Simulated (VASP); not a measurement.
A run of VASP 6.6.1 is set up as follows.

The input INCAR:

```
SYSTEM = HfTe6Mo
PREC = Accurate
ENCUT = 500
EDIFF = 1E-6
ISMEAR = 0
SIGMA = 0.2
LREAL = .FALSE.
LASPH = .TRUE.
NELM = 120
ALGO = Normal
ISIF = 2
LWAVE = .FALSE.
LCHARG = .TRUE.
GGA = PE
LELF = .TRUE.
LVHAR = .TRUE.
NBANDS = 40
GGA_COMPAT = .FALSE.
```

KPOINTS

```
Automatic mesh
0
G
  3 3 3
  0 0 0
```

Contents of POSCAR:

```
HfTe6Mo
1.0
    5.8514143520      0.0000000000      0.0000000000
    0.0000000000      5.8514143520      0.0000000000
    0.0000000000      0.0000000000      5.8514143520
Hf Te Mo
1 6 1
Direct
    0.5000000000      0.5000000000      0.5000000000
    0.2468738235      0.0000000000      0.5000000000
    0.7531261765      0.0000000000      0.5000000000
    0.5000000000      0.2468738235      0.0000000000
    0.5000000000      0.7531261765      0.0000000000
    0.0000000000      0.5000000000      0.2468738235
    0.0000000000      0.5000000000      0.7531261765
    0.0000000000      0.0000000000      0.0000000000
```

Potentials or basis: VASP PAW PBE potentials, release 64 (Hf_pv, Te, Mo_sv).

Command:

```bash
$ cat potpaw_PBE.64/Hf_pv/POTCAR potpaw_PBE.64/Te/POTCAR potpaw_PBE.64/Mo_sv/POTCAR > POTCAR
$ mpirun -np 1 vasp_std > vasp.out
```

Problem. Estimate the largest force.

Solution. 0.012 eV/Å.

Problem. Estimate the pressure.

Solution. -0.2 GPa.

Problem. Estimate the band gap on the k mesh.

Solution. Zero (bands 30 and 31 overlap by 0.17 eV).

Forces in eV/Å, atoms in the order of the input:
```
Hf   0.000  0.000  0.000
Te   0.012  0.000  0.000
Te  -0.012  0.000  0.000
Te   0.000  0.012  0.000
Te   0.000 -0.012  0.000
Te   0.000  0.000  0.012
Te   0.000  0.000 -0.012
Mo   0.000  0.000  0.000
```

Caveat: spin-orbit coupling is left out, which moves the levels of the heavy elements.

The PBE single point behind this (8 atoms in its input) needed 68 s of wall time on one MPI rank of Intel Xeon (Emerald Rapids). The host was shared with other jobs.
